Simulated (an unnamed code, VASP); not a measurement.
**Two plane-wave programs on Y2AlN3**

```
Y Al N
1.0
     5.09831    0.00000    0.00000
    -2.54915    4.41527    0.00000
     0.00000    0.00000    4.04758
Y Al N
2 1 3
Direct
  0.33333 0.66667 0.64222
  0.66667 0.33333 0.35778
  0.00000 0.00000 0.00000
  0.33333 0.66667 0.20239
  0.66667 0.33333 0.79761
  0.00000 0.00000 0.50000
```

Alike in both runs: task relaxation of cell and atoms; functional PBE; k mesh 6 × 6 × 4; occupations gaussian, width 0.1 eV; no spin polarisation.

```csv
,VASP,unnamed code
version,VASP 6.6.1,unnamed code
potentials or method,"VASP PAW PBE potentials, release 64 (Y_sv, Al, N), cutoff 600 eV","scalar-relativistic, plane waves, PAW"
valence electrons in the cell,40,40
```

|  | VASP | unnamed code | unnamed code less VASP |
| --- | --- | --- | --- |
| relaxed volume (Å³/atom) | 11.92 | 12.65 | +0.733 |
| relaxed length of the cell vector where the two differ most in proportion (Å) | 7.057 | 7.973 | +0.9160 |

One of these differences is far larger than is usual between the two programs; its cause wasn't traced.

The k mesh is coarse, so the values compare programs but aren't converged. Noted on VASP's run: the volume moved by over 15 %.

Cost of the runs:

- unnamed code: 128 s of wall time on 1 thread of an Intel Xeon Platinum 8488C (Sapphire Rapids), started by `dft run input.yaml --threads 1 --pin off --max-ram 2560MiB --backend cpu --events-out ev --progress --plain --runs-dir out`.

Each time is that of a single run on a host shared with other jobs, which can slow it. The unnamed code's time covers its whole relaxation, of 31 steps. The unnamed code was a development build. These times show the scale of the cost.
